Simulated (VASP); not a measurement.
# SnO2 (P4_2/mnm) in VASP: single point with LDA

Aim: the single point of SnO2 with LDA.

All numbers are computed with VASP 6.6.1; they aren't measurements. Logs are shortened: lines on timing, memory, paths and dates and some standing lists are left out, and cuts for length are marked.

## 1. The cell of the first run

The structure is tetragonal, space group P4_2/mnm (No. 136). The conventional cell has a = 4.827 Å, b = 4.827 Å, c = 3.238 Å, α = 90.00°, β = 90.00°, γ = 90.00°. Sn (site symmetry mmm) has 6 O at 2.09 Å within 2.8 Å. O (site symmetry m2m) has 3 Sn at 2.09 Å and 1 O at 2.64 Å within 2.8 Å.

## 2. Single point, LDA

Contents of INCAR:

```
SYSTEM = SnO2
PREC     = Accurate       ! precision mode
ENCUT    = 600            ! plane-wave cutoff, eV
EDIFF    = 1E-6           ! SCF threshold, eV
ISMEAR   = 0              ! smearing method
SIGMA    = 0.01           ! smearing width, eV
LREAL    = .FALSE.        ! projectors in reciprocal space
LASPH    = .TRUE.         ! aspherical terms in the spheres
NELM     = 120            ! most SCF steps
ALGO     = Normal         ! electronic algorithm
ISIF     = 2              ! what is computed and relaxed
LWAVE    = .FALSE.        ! write WAVECAR
LCHARG   = .TRUE.         ! write CHGCAR
LELF     = .TRUE.         ! ELF
LVHAR    = .TRUE.       
NBANDS   = 122            ! bands
GGA_COMPAT= .FALSE.
```

Contents of KPOINTS:

```
Automatic mesh
0
Gamma
  1 1 1
  0.25 0.25 0.25
```

Contents of POSCAR:

```
SnO2
1.0
    4.8274600320      4.8274600320      0.0000000000
   -4.8274600320      4.8274600320      0.0000000000
    0.0000000000      0.0000000000      6.4759066843
Sn O
8 16
Direct
    0.0000000000      0.5000000000      0.2500000000
    0.5000000000      0.0000000000      0.2500000000
    0.0000000000      0.0000000000      0.0000000000
    0.5000000000      0.5000000000      0.0000000000
    0.0000000000      0.5000000000      0.7500000000
    0.5000000000      0.0000000000      0.7500000000
    0.0000000000      0.0000000000      0.5000000000
    0.5000000000      0.5000000000      0.5000000000
    0.0000000000      0.8065971048      0.2500000000
    0.5000000000      0.3065971048      0.2500000000
    0.0000000000      0.1934028952      0.2500000000
    0.5000000000      0.6934028952      0.2500000000
    0.3065971048      0.0000000000      0.0000000000
    0.8065971048      0.5000000000      0.0000000000
    0.1934028952      0.5000000000      0.0000000000
    0.6934028952      0.0000000000      0.0000000000
    0.0000000000      0.8065971048      0.7500000000
    0.5000000000      0.3065971048      0.7500000000
    0.0000000000      0.1934028952      0.7500000000
    0.5000000000      0.6934028952      0.7500000000
    0.3065971048      0.0000000000      0.5000000000
    0.8065971048      0.5000000000      0.5000000000
    0.1934028952      0.5000000000      0.5000000000
    0.6934028952      0.0000000000      0.5000000000
```

Potentials or basis: VASP PAW LDA potentials, release 64 (Sn_d, O).

Started as:

```console
$ cat potpaw_LDA.64/Sn_d/POTCAR potpaw_LDA.64/O/POTCAR > POTCAR
$ mpirun -np 1 vasp_std > vasp.out
```

OUTCAR:

```text
SYSTEM = SnO2
   PREC = Accurate
   ENCUT = 600
   EDIFF = 1E-6
   ISMEAR = 0
   LREAL = .FALSE.
   LASPH = .TRUE.
   NELM = 120
   ISIF = 2

 ion  position               nearest neighbor table
   1  0.000  0.500  0.250-  14 2.09  15 2.09  22 2.09  23 2.09   9 2.09  11 2.09   5 3.24   5 3.24

   2  0.500  0.000  0.250-  13 2.09  16 2.09  21 2.09  24 2.09  10 2.09  12 2.09   6 3.24   6 3.24

   3  0.000  0.000  0.000-   9 2.09  11 2.09  17 2.09  19 2.09  13 2.09  16 2.09   7 3.24   7 3.24

   4  0.500  0.500  0.000-  10 2.09  12 2.09  18 2.09  20 2.09  14 2.09  15 2.09   8 3.24   8 3.24

   5  0.000  0.500  0.750-  14 2.09  15 2.09  22 2.09  23 2.09  17 2.09  19 2.09   1 3.24   1 3.24

   6  0.500  0.000  0.750-  13 2.09  16 2.09  21 2.09  24 2.09  18 2.09  20 2.09   2 3.24   2 3.24

   7  0.000  0.000  0.500-   9 2.09  11 2.09  17 2.09  19 2.09  21 2.09  24 2.09   3 3.24   3 3.24

   8  0.500  0.500  0.500-  10 2.09  12 2.09  18 2.09  20 2.09  22 2.09  23 2.09   4 3.24   4 3.24

   9  0.000  0.807  0.250-   3 2.09   7 2.09   1 2.09
  10  0.500  0.307  0.250-   4 2.09   8 2.09   2 2.09
  11  0.000  0.193  0.250-   3 2.09   7 2.09   1 2.09
  12  0.500  0.693  0.250-   4 2.09   8 2.09   2 2.09
  13  0.307  0.000  0.000-   2 2.09   6 2.09   3 2.09
  14  0.807  0.500  0.000-   1 2.09   5 2.09   4 2.09
[... 8 lines left out ...]
  23  0.193  0.500  0.500-   1 2.09   5 2.09   8 2.09
  24  0.693  0.000  0.500-   2 2.09   6 2.09   7 2.09

  LATTYP: Found a simple tetragonal cell.
 ALAT       =     6.8270594491
 C/A-ratio  =     0.9485645661

  Lattice vectors:

 A1 = (   4.8274600320,   4.8274600320,   0.0000000000)
 A2 = (  -4.8274600320,   4.8274600320,   0.0000000000)
 A3 = (   0.0000000000,   0.0000000000,   6.4759066843)

Analysis of symmetry for initial positions (statically):
=====================================================================
 Subroutine PRICEL returns following result:

  LATTYP: Found a simple tetragonal cell.
 ALAT       =     4.8274600320
 C/A-ratio  =     0.6707364371

  Lattice vectors:

 A1 = (   4.8274600320,   0.0000000000,   0.0000000000)
 A2 = (   0.0000000000,   4.8274600320,   0.0000000000)
 A3 = (   0.0000000000,   0.0000000000,   3.2379533421)

   4 primitive cells build up your supercell.

 Routine SETGRP: Setting up the symmetry group for a
 simple tetragonal supercell.

 Subroutine GETGRP returns: Found 16 space group operations
 (whereof  8 operations were pure point group operations)
 out of a pool of 16 trial point group operations.

The static configuration has the point symmetry D_2h.
 The point group associated with its full space group is D_4h.

Analysis of symmetry for dynamics (positions and initial velocities):
=====================================================================
 Subroutine PRICEL returns following result:

  LATTYP: Found a simple tetragonal cell.
 ALAT       =     4.8274600320
 C/A-ratio  =     0.6707364371

  Lattice vectors:

 A1 = (   4.8274600320,   0.0000000000,   0.0000000000)
 A2 = (   0.0000000000,   4.8274600320,   0.0000000000)
 A3 = (   0.0000000000,   0.0000000000,   3.2379533421)

   4 primitive cells build up your supercell.

 Routine SETGRP: Setting up the symmetry group for a
 simple tetragonal supercell.

 Subroutine GETGRP returns: Found 16 space group operations
 (whereof  8 operations were pure point group operations)
 out of a pool of 16 trial point group operations.

The dynamic configuration has the point symmetry D_2h.
 The point group associated with its full space group is D_4h.

 Subroutine INISYM returns: Found 16 space group operations
 (whereof  8 operations are pure point group operations),
 and found     4 'primitive' translations

----------------------------------------------------------------------------------------

                                     Primitive cell

  volume of cell :      75.4585

  direct lattice vectors                    reciprocal lattice vectors
     4.827460032  0.000000000  0.000000000     0.207148271  0.000000000  0.000000000
     0.000000000  4.827460032  0.000000000     0.000000000  0.207148271  0.000000000
     0.000000000  0.000000000  3.237953342     0.000000000  0.000000000  0.308837063

  length of vectors
     4.827460032  4.827460032  3.237953342     0.207148271  0.207148271  0.308837063

  position of ions in fractional coordinates (direct lattice)
     0.500000000  0.500000000  0.500000000
     0.000000000  0.000000000  0.000000000
     0.193402895  0.806597105  0.500000000
     0.806597105  0.193402895  0.500000000
     0.306597105  0.306597105  0.000000000
     0.693402895  0.693402895  0.000000000

  ion indices of the primitive-cell ions
   primitive index   ion index
                 1           1
                 2           3
                 3           9
                 4          11
                 5          14
                 6          15

----------------------------------------------------------------------------------------

 KPOINTS: Automatic mesh

Automatic generation of k-mesh.
 Grid dimensions read from file:
 generate k-points for:    1    1    1

 Generating k-lattice:

  Cartesian coordinates                     Fractional coordinates (reciprocal lattice)
     0.103574136  0.103574136  0.000000000     1.000000000  0.000000000  0.000000000
    -0.103574136  0.103574136  0.000000000     0.000000000  1.000000000  0.000000000
     0.000000000  0.000000000  0.154418531     0.000000000  0.000000000  1.000000000

  Length of vectors
     0.146475947  0.146475947  0.154418531

  Shift w.r.t. Gamma in fractional coordinates (k-lattice)
     0.250000000  0.250000000  0.250000000

 Subroutine IBZKPT returns following result:
 ===========================================

 Found      1 irreducible k-points:

 Following reciprocal coordinates:
            Coordinates               Weight
  0.250000  0.250000  0.250000      8.000000
   k-points           NKPTS =      1   k-points in BZ     NKDIM =      1   number of bands    NBANDS=    122
   number of dos      NEDOS =    301   number of ions     NIONS =     24
   total plane-waves  NPLWV = 169344
   dimension x,y,z NGX =    56 NGY =   56 NGZ =   54
   dimension x,y,z NGXF=   112 NGYF=  112 NGZF=  108
   ions per type =               8  16
   NGX,Y,Z   is equivalent  to a cutoff of  13.64, 13.64, 13.86 a.u.
   NGXF,Y,Z  is equivalent  to a cutoff of  27.27, 27.27, 27.73 a.u.
 SYSTEM =  SnO2
   PREC   = accura    normal or accurate (medium, high low for compatibility)
   ISTART =      0    job   : 0-new  1-cont  2-samecut
   ICHARG =      2    charge: 1-file 2-atom 10-const
   ISPIN  =      1    spin polarized calculation?
   LNONCOLLINEAR =      F non collinear calculations
   LSORBIT =      F    spin-orbit coupling
   LASPH  =      T    aspherical Exc in radial PAW
   ENCUT  =  600.0 eV  44.10 Ry    6.64 a.u.  13.64 13.64 12.93*2*pi/ulx,y,z
   NELM   =    120;   NELMIN=  2; NELMDL= -5     # of ELM steps
   EDIFF  = 0.1E-05   stopping-criterion for ELM
   LREAL  =      F    real-space projection
   EDIFFG = 0.1E-04   stopping-criterion for IOM
   NSW    =      0    number of steps for IOM
   IBRION =     -1    ionic relax: 0-MD 1-quasi-New 2-CG
   NFREE  =      0    steps in history (QN), initial steepest desc. (CG)
   ISIF   =      2    stress and relaxation
   ISYM   =      2    0-nonsym 1-usesym 2-fastsym
   POTIM  = 0.5000    time-step for ionic-motion
   TEBEG  =    0.0;   TEEND  =   0.0 temperature during run
   PSTRESS=    0.0 pullay stress
   NELECT =     208.0000    total number of electrons
   NUPDOWN=      -1.0000    fix difference up-down
   EMIN   =  10.00;   EMAX   =-10.00  energy-range for DOS
   EFERMI =   0.00;   METHOD = LEGACY
   ISMEAR =     0;   SIGMA  =   0.01  broadening in eV -4-tet -1-fermi 0-gaus
   EFERMI_NEDOS =   21; number of points for ismear=-14 and -15
   IALGO  =     38    algorithm
   IMIX   =      4    mixing-type and parameters
     AMIX     =   0.40;   BMIX     =  1.00
     AMIX_MAG =   1.60;   BMIX_MAG =  1.00
  volume/ion in A,a.u.               =      12.58        84.87
  Fermi-wavevector in a.u.,A,eV,Ry     =   1.446017  2.732575 28.449294  2.090964
  Thomas-Fermi vector in A             =   2.564133
   LORBIT       =      0    0 simple, 1 ext, 2 COOP (PROOUT), +10 PAW based schemes
   GGA     = CA    functional components
   LHFCALC =     F    Hartree Fock is set to
   AEXX    =    0.0000 exact exchange contribution
   IVDW    =     0    specifies the selected vdW correction
   LEPSILON=     F    determine dielectric tensor
   LRPA    =     F    only Hartree local field effects (RPA)
 non-spin polarized calculation
 Gauss-broadening in eV      SIGMA  =   0.01
  energy-cutoff  :      600.00
  volume of cell :      301.83
 maximum number of plane-waves:     10089
 NGX is ok and might be reduce to    54

 number of electron     207.9999986 magnetization

 Free energy of the ion-electron system (eV)
  ---------------------------------------------------
  ext. energy  EPLUGINS =         0.00000000
  ---------------------------------------------------
  free energy    TOTEN  =      -168.72382397 eV

  energy without entropy =     -168.72382397  energy(sigma->0) =     -168.72382397

 E-fermi :   4.9928     XC(G=0): -11.5219

 val. band max:        4.9310373308   @ k =   0.2500   0.2500   0.2500
 cond. band min:       7.7067657862   @ k =   0.2500   0.2500   0.2500
 fundamental gap:      2.7757284555
 Fermi energy:         4.9927751288

 k-point     1 :       0.2500    0.2500    0.2500
  band No.  band energies     occupation
      1     -15.5485      2.00000
      2     -15.5078      2.00000
      3     -15.4946      2.00000
      4     -15.4946      2.00000
      5     -15.4767      2.00000
      6     -15.3713      2.00000
[... 108 lines left out ...]
    115      12.4759      0.00000
    116      12.4759      0.00000
 [bands above 116 left out]

------------------------ aborting loop because EDIFF is reached ----------------------------------------

  FORCE on cell =-STRESS in cart. coord.  units (eV):
  Direction    XX          YY          ZZ          XY          YZ          ZX
  --------------------------------------------------------------------------------------
  -------------------------------------------------------------------------------------
  Total      -18.0060920    -18.0060920    -20.7522258      0.0000000      0.0000000      0.0000000
  in kB      -95.5789148    -95.5789148   -110.1557866      0.0000000      0.0000000      0.0000000
  external PRESSURE =    -100.4378721 kB  Pullay stress =       0.0000000 kB

 VOLUME and BASIS-vectors are now :
 -----------------------------------------------------------------------------
  energy-cutoff  :      600.00
  volume of cell :      301.83
      direct lattice vectors                 reciprocal lattice vectors
     4.827460032  4.827460032  0.000000000     0.103574136  0.103574136  0.000000000
    -4.827460032  4.827460032  0.000000000    -0.103574136  0.103574136  0.000000000
     0.000000000  0.000000000  6.475906684     0.000000000  0.000000000  0.154418531

 POSITION                                       TOTAL-FORCE (eV/Angst)
 -----------------------------------------------------------------------------------
     -2.41373      2.41373      1.61898         0.000000     -0.000000     -0.000000
      2.41373      2.41373      1.61898         0.000000     -0.000000     -0.000000
      0.00000      0.00000      0.00000         0.000000     -0.000000     -0.000000
      0.00000      4.82746      0.00000         0.000000     -0.000000     -0.000000
     -2.41373      2.41373      4.85693         0.000000     -0.000000     -0.000000
      2.41373      2.41373      4.85693         0.000000     -0.000000     -0.000000
[... 16 lines left out ...]
     -1.48009      3.34737      3.23795        -0.069284     -0.069284      0.000000
      3.34737      3.34737      3.23795        -0.069284     -0.069284      0.000000
 -----------------------------------------------------------------------------------
    total drift:                               -0.000000      0.000000      0.000000

  FREE ENERGIE OF THE ION-ELECTRON SYSTEM (eV)
  ---------------------------------------------------
  free  energy   TOTEN  =      -168.7238239667 eV

  energy  without entropy=     -168.7238239667  energy(sigma->0) =     -168.72382397
```

Run time: 1.8 min. Hardware: 1 thread of Intel Xeon 8481C, shared host; peak memory 0.33 GiB.

Results:

```yaml
Free_energy: -168.7238 eV
Pressure: -10.0 GPa
Largest_force: 0.098 eV/Å
```

Forces in eV/Å, atoms in the order of the input:
```
Sn   0.000  0.000  0.000
Sn   0.000  0.000  0.000
Sn   0.000  0.000  0.000
Sn   0.000  0.000  0.000
Sn   0.000  0.000  0.000
Sn   0.000  0.000  0.000
Sn   0.000  0.000  0.000
Sn   0.000  0.000  0.000
O   -0.069  0.069  0.000
O   -0.069  0.069  0.000
O    0.069 -0.069  0.000
O    0.069 -0.069  0.000
O    0.069  0.069  0.000
O    0.069  0.069  0.000
O   -0.069 -0.069  0.000
O   -0.069 -0.069  0.000
O   -0.069  0.069  0.000
O   -0.069  0.069  0.000
O    0.069 -0.069  0.000
O    0.069 -0.069  0.000
O    0.069  0.069  0.000
O    0.069  0.069  0.000
O   -0.069 -0.069  0.000
O   -0.069 -0.069  0.000
```

Levels at points of the mesh, in eV from the Fermi level:
| k point | band 102 | band 103 | band 104 | band 105 | band 106 | band 107 |
| --- | --- | --- | --- | --- | --- | --- |
| (0.25, 0.25, 0.25) | -0.45 | -0.45 | -0.06 | 2.71 | 4.43 | 4.43 |

Caveat: the k points lie up to 0.97 Å⁻¹ apart, too coarse for converged energies, forces and pressures; spin-orbit coupling is left out, which moves the levels of the heavy elements.
